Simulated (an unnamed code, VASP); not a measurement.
# Ti2C: VASP beside the unnamed code

```xyz
3
Lattice="1.5407 0.8895 4.8138 -1.5407 0.8895 4.8138 0.0000 -1.7790 4.8138" Properties=species:S:1:pos:R:3 pbc="T T T"
Ti    0.0000    0.0000    3.5453
Ti    0.0000    0.0000   10.8960
C     0.0000    0.0000    7.2207
```

Alike in both runs: task single point; functional r2SCAN; k mesh 6 × 6 × 6; occupations gaussian, width 0.1 eV; no spin polarisation.

|  | VASP | unnamed code |
| --- | --- | --- |
| version | VASP 6.6.1 | unnamed code |
| potentials or method | VASP PAW PBE potentials, release 64 (Ti_sv, C_h) | scalar-relativistic, plane waves, PAW |
| plane-wave cutoff (eV) | 1430 | 500 |
| valence electrons in the cell | 28 | 28 |

```tsv
	VASP	unnamed code	unnamed code less VASP
gap on the k mesh at the Fermi level (eV)	none	none	-
pressure (GPa)	0.4	-0.3	-0.78
traceless stress, the component that is largest in VASP (GPa)	0.57	0.59	+0.022
rms of the force components (eV/Å)	0.006	0.044	+0.0377
```

VASP's potentials were made for PBE, not for r2SCAN. Atom by atom the forces differ by 0.038 eV/Å (rms over components). A gap of «none» marks a metal or a gap that the smearing closes.

The k mesh is coarse, so the values compare programs but aren't converged.

Cost of the runs:

|  | VASP | unnamed code |
| --- | --- | --- |
| wall time | not given | 3.8 s |
| run on | 1 core | 1 thread |
| processor | Intel Xeon 6975P-C (Granite Rapids) | Arm Neoverse V1 |
| launch command | `mpirun -np 1 vasp_std > vasp.out` | `dft run input.yaml --threads 1 --pin off --max-ram 2560MiB --backend cpu --events-out ev --progress --plain --runs-dir out` |

Each run was timed once on a host shared with other jobs, which can slow it. A time includes anything else that the run computed. The unnamed code was a development build.
